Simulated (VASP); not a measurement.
Here is a VASP 6.6.1 calculation.

File INCAR:

```
PREC     = Accurate       # precision mode
ENCUT    = 400            # plane-wave cutoff, eV
EDIFF    = 1E-6           # SCF threshold, eV
ISMEAR   = 1              # smearing method
SIGMA    = 0.1            # smearing width, eV
LREAL    = F              # projectors in reciprocal space
LASPH    = T              # aspherical terms in the spheres
NELM     = 120            # most SCF steps
ALGO     = Normal         # electronic algorithm
ISIF     = 2              # what is computed and relaxed
LWAVE    = F              # write WAVECAR
LCHARG   = F              # write CHGCAR
GGA      = PE             # functional
NBANDS   = 39             # bands
GGA_COMPAT= F
```

The input KPOINTS:

```
regular mesh
0
Gamma
  21 21 6
```

The input POSCAR:

```
Pt
1.0
    2.8070643778      0.0000000000      0.0000000000
   -1.4035321889      2.4309889972      0.0000000000
    0.0000000000      0.0000000000     13.7517473400
Pt
6
Direct
    0.0000000000      0.0000000000      0.0000000000
    0.3333330000      0.6666670000      0.1666667035
    0.6666670000      0.3333330000      0.3333334070
    0.0000000000      0.0000000000      0.5000001105
    0.6666670000      0.3333330000      0.6666668139
    0.3333330000      0.6666670000      0.8333335174
```

Potentials or basis: VASP PAW PBE potentials, release 64 (Pt).

Run with:

```sh
$ cat potpaw_PBE.64/Pt/POTCAR > POTCAR
$ mpirun -np 1 vasp_std > vasp.out
```

(1) What does it give for the largest force?

(2) Predict the pressure.

(3) Predict the band gap on the k mesh.

## Answers

(1) 0.198 eV/Å.

(2) -0.1 GPa.

(3) zero (bands 30 and 31 overlap by 1.54 eV).

Caveat: spin-orbit coupling is left out, which moves the levels of the heavy elements.

Timing: the PBE single point behind this (6 atoms in its input) needed 7.4 min of wall time on one MPI rank of virtual AMD Turin. The host was shared with other jobs, which can slow a run.
